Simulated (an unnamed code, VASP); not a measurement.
One calculation of TaO2, two programs

File INCAR:

```
PREC = Accurate
ENCUT = 520
EDIFF = 1E-6
ISMEAR = 0
SIGMA = 0.1
LREAL = F
LASPH = T
NELM = 120
ALGO = Normal
ISIF = 2
LWAVE = F
LCHARG = T
LDIPOL = T
IDIPOL = 3
DIPOL = 0.5 0.5 0.500
GGA = PE
IVDW = 12
LELF = T
LVHAR = T
LVACPOTAV = T
NBANDS = 18
GGA_COMPAT = F
NELMDL = -8
```

Contents of KPOINTS:

```
Automatic mesh
0
Gamma
  9 9 1
```

Contents of POSCAR:

```
TaO2
1.0
    3.0222872000      0.0000000000      0.0000000000
   -1.5111436000      2.6173774927      0.0000000000
    0.0000000000      0.0000000000     32.0000000000
Ta O
1 2
Direct
    0.0000000000      0.0000000000      0.5000000000
    0.3333333333      0.6666666667      0.5443342045
    0.3333333333      0.6666666667      0.4556657955
```

Input for the unnamed code:

```yaml
crystal:
  lattice:
    - [3.0222872, 0.0, 0.0]
    - [-1.5111436, 2.6173774927, 0.0]
    - [0.0, 0.0, 32.0]
  atoms:
    - { symbol: Ta, position: [0.0, 0.0, 0.5] }
    - { symbol: O, position: [0.3333333333, 0.6666666667, 0.5443342045] }
    - { symbol: O, position: [0.3333333333, 0.6666666667, 0.4556657955] }
  periodic: [true, true, false]
basis:
  ecutwfc: 420
kpoints:
  mp_grid: { grid: [9, 9, 1] }
hamiltonian:
  xc: pbe
  dispersion: d3bj
scf:
  occupations: { method: gaussian, width: 0.1 }
output:
  forces: true
  stress: true
  eigenvalues: true
```

Alike in both runs: task single point; functional PBE; dispersion D3(BJ); k mesh 9 × 9 × 1; occupations gaussian, width 0.1 eV; no spin polarisation.

|  | VASP | unnamed code |
| --- | --- | --- |
| version | VASP 6.6.1 | unnamed code |
| potentials or method | VASP PAW PBE potentials, release 64 (Ta_pv, O), cutoff 520 eV | scalar-relativistic, plane waves, PAW |
| valence electrons in the cell | 23 | 25 |

The unnamed code gave:

| Quantity | Value |
| --- | --- |
| gap on the k mesh at the Fermi level (eV) | none |
| rms of the force components (eV/Å) | 2.133 |
| work function, face that differs most (eV) | 7.88 |

Q: Which values does VASP return?

A: gap on the k mesh at the Fermi level (eV): none; rms of the force components (eV/Å): 2.105; work function, face that differs most (eV): 7.90.

Atom by atom the forces differ by 0.028 eV/Å (rms over components). A gap of «none» marks a metal or a gap that the smearing closes. VASP's potentials hold 23 valence electrons a cell and the unnamed code's 25, so a difference there can come from the potentials and not from the codes.

Spin-orbit coupling is off throughout.

Time and hardware:

- unnamed code: 3.2 s of wall time on 1 thread of an Intel Xeon 6975P-C (Granite Rapids), started by `dft run input.yaml --threads 1 --pin off --max-ram 3072MiB --backend cpu --events-out ev --progress --plain --runs-dir out`.

Each run was timed once on a shared host, so it is rough. A time includes anything else that the run computed. The unnamed code was a development build. These times show the scale of the cost.
